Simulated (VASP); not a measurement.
**GaP: single point with PBE**

The system is GaP.

```
Ga P
1.0
     0.00000    2.72581    2.72581
     2.72581    0.00000    2.72581
     2.72581    2.72581    0.00000
Ga P
1 1
Cartesian
  0.0000 0.0000 0.0000
  1.3629 1.3629 1.3629
```

- Program: VASP 6.6.1
- Task: single point
- Functional: PBE
- Potentials or basis: VASP PAW PBE potentials, release 64 (Ga_d, P)
- Cutoff: 500 eV
- k mesh: 7 × 7 × 7
- Occupations: gaussian, width 0.01 eV
- Spin: no spin polarisation

* Pressure: 2.4 GPa
* Band gap on the k mesh: 1.59 eV (least direct gap 1.82 eV)

Levels at points of the mesh, in eV from the valence-band top:
| k point | band 5 | band 6 | band 7 | band 8 | band 9 | band 10 | band 11 | band 12 | band 13 | band 14 |
| --- | --- | --- | --- | --- | --- | --- | --- | --- | --- | --- |
| (0.00, 0.00, 0.00) | -14.45 | -12.49 | 0.00 | 0.00 | 0.00 | 1.82 | 3.89 | 3.89 | 3.89 | 8.80 |

Run time: 11 s on 1 thread of Intel(R) Xeon(R) Processor (Emerald Rapids) (shared host), peak memory 0.16 GiB.

Caveat: an odd mesh through Γ misses points on the zone boundary, where band edges can lie.
